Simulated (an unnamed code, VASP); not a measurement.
**Two plane-wave programs on SrVO3**

```
O V Sr
1.0
     3.81229    0.00000    0.00000
     0.00000    3.81229    0.00000
     0.00000    0.00000    3.81229
O V Sr
3 1 1
Cartesian
  1.9061 1.9061 0.0000
  0.0000 1.9061 1.9061
  1.9061 0.0000 1.9061
  1.9061 1.9061 1.9061
  0.0000 0.0000 0.0000
```

Alike in both runs: functional PBEsol; k mesh 5 × 5 × 5; no spin polarisation.

The unnamed code relaxed the structure, and its values are those at the end. VASP's run is a single point on that final structure, the one shown.

|  | VASP | unnamed code |
| --- | --- | --- |
| version | VASP 6.6.1 | unnamed code |
| potentials or method | VASP PAW PBE potentials, release 64 (O, V_sv, Sr_sv) | PAW plane waves |
| plane-wave cutoff (eV) | 600 | 420 |
| occupations | fermi-dirac, width 0.1 eV | fermi-dirac |
| valence electrons in the cell | 41 | 41 |

The unnamed code gave:

- gap on the k mesh at the Fermi level (eV): none
- pressure (GPa): 0.0

Question: What did VASP give for the same quantities?

Answer: gap on the k mesh at the Fermi level (eV): none; pressure (GPa): 0.7.

VASP's potentials were made for PBE, not for PBEsol. A gap of «none» marks a metal or a gap that the smearing closes.
